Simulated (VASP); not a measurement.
A run of VASP 6.6.1 is set up as follows.

The input INCAR:

```
SYSTEM = H3C2N
PREC = Accurate
ENCUT = 520
EDIFF = 1E-6
ISMEAR = -1
SIGMA = 0.05
LREAL = Auto
LASPH = .True.
NELM = 120
ALGO = Normal
ISIF = 2
LWAVE = .False.
LCHARG = .True.
GGA = PE
IVDW = 12
LELF = .True.
LVHAR = .True.
NBANDS = 72
GGA_COMPAT = .False.
```

The input KPOINTS:

```
Automatic mesh
0
Gamma
  1 1 1
  0 0 0
```

POSCAR

```
H3C2N
1.0
    8.7876200000      0.0000000000      0.0000000000
    0.0000000000      8.7876200000      0.0000000000
    0.0000000000      0.0000000000      8.7876200000
C N H
12 6 18
Direct
    0.5329770746      0.5155889763      0.7854914072
    0.5941768078      0.5090911988      0.9410625403
   -0.1358843464      0.1197252498      0.9060018526
   -0.2046970625      0.1157878925      1.0558262647
    0.9638787294      0.7336116036      0.4166315794
    0.8934159647      0.7776963501      0.5624617359
    0.4899847740      0.0750942804      0.5631786536
    0.3610192521      0.0923572025      0.6728215376
    0.2450037667      0.4417919755      0.2031494307
    0.2615270119      0.4535699086      0.3646379793
    0.9652784258      0.1828481432      0.4531033431
    0.8698942376      0.2829321250      0.5391789813
    0.6636950619      0.5087839483      1.0533682613
   -0.2434561349      0.1200097410      1.1822086071
    0.8209503825      0.8165578393      0.6683038183
    0.2561103006      0.0794185456      0.7530025195
    0.2819079569      0.4423609578      0.4959249490
    0.7924102317      0.3511986181      0.6292374955
    0.6197127322      0.4918510359      0.6941356135
    0.4583493597      0.4177354050      0.7702654416
    0.4740305111      0.6241621736      0.7606155023
   -0.1740061587      0.2266483985      0.8521306110
   -0.0073057324      0.1269854636      0.9291821904
   -0.1494602634      0.0209726866      0.8355846065
    0.9139903637      0.7976221093      0.3228633009
    1.0804859564      0.7592385652      0.3973203211
    0.9316515735      0.6112462760      0.3976617105
    0.4301505982      0.0592196750      0.4572341544
    0.5470878349      0.1858865085      0.5592412963
    0.5652497491     -0.0171036071      0.5975224236
    0.3603250937      0.4595556021      0.1524417305
    0.1929874073      0.3272330847      0.1911439047
    0.1565270232      0.5229857459      0.1692836058
    0.9433726083      0.1660290272      0.3334918897
    1.0847874624      0.2177153769      0.4728356483
    0.9599186128      0.0686078825      0.5072249369
```

Potentials or basis: VASP PAW PBE potentials, release 64 (C, N, H).

Launch:

```console
$ cat potpaw_PBE.64/C/POTCAR potpaw_PBE.64/N/POTCAR potpaw_PBE.64/H/POTCAR > POTCAR
$ mpirun -np 1 vasp_gam > vasp.out
```

Question: Predict the dispersion energy per atom.

Answer: -0.036 eV.

Question: Predict the band gap on the k mesh.

Answer: 5.76 eV.

Forces on the atoms (eV/Å):
```
C    0.117 -0.212 -0.159
C    0.322  0.425 -1.853
C    1.578  1.195  1.130
C    0.331 -0.367 -0.426
C   -1.796 -0.841  0.192
C   -0.349  0.594  0.081
C   -1.423  1.284  1.303
C    0.763 -0.994 -0.317
C   -0.278 -0.130  0.173
C    0.602 -0.296  1.699
C    1.374 -0.707  0.959
C   -2.505  1.750  2.542
N    0.041 -0.097  0.938
N   -0.479 -0.154  0.354
N    0.856 -0.454 -0.993
N   -0.076  0.390  0.103
N   -0.186  0.317 -0.528
N    2.402 -1.779 -2.928
H   -0.108  0.504  1.051
H   -0.703  0.043  0.021
H    0.035 -0.408  0.219
H    0.201 -0.325 -0.220
H   -1.174  0.110 -0.462
H   -0.547 -0.654 -0.362
H   -0.801  0.228 -0.075
H    1.383 -0.207  0.703
H    0.580  0.637  0.023
H    0.244 -0.382 -0.851
H    0.369 -0.137 -0.150
H    0.120 -0.163 -0.085
H   -0.796 -0.245 -0.239
H    0.506  0.171 -0.683
H    0.249  0.182 -0.522
H   -0.498  0.370 -0.448
H   -0.145  0.109 -0.137
H   -0.209  0.243 -0.055
```

Caveat: the k points lie up to 0.72 Å⁻¹ apart; the atoms stand as in a frame of molecular dynamics.

Run time: the PBE+D3(BJ) single point behind this (36 atoms in its input) took 2.6 min on one MPI rank of Intel Xeon 8481C. The host was shared with other jobs.
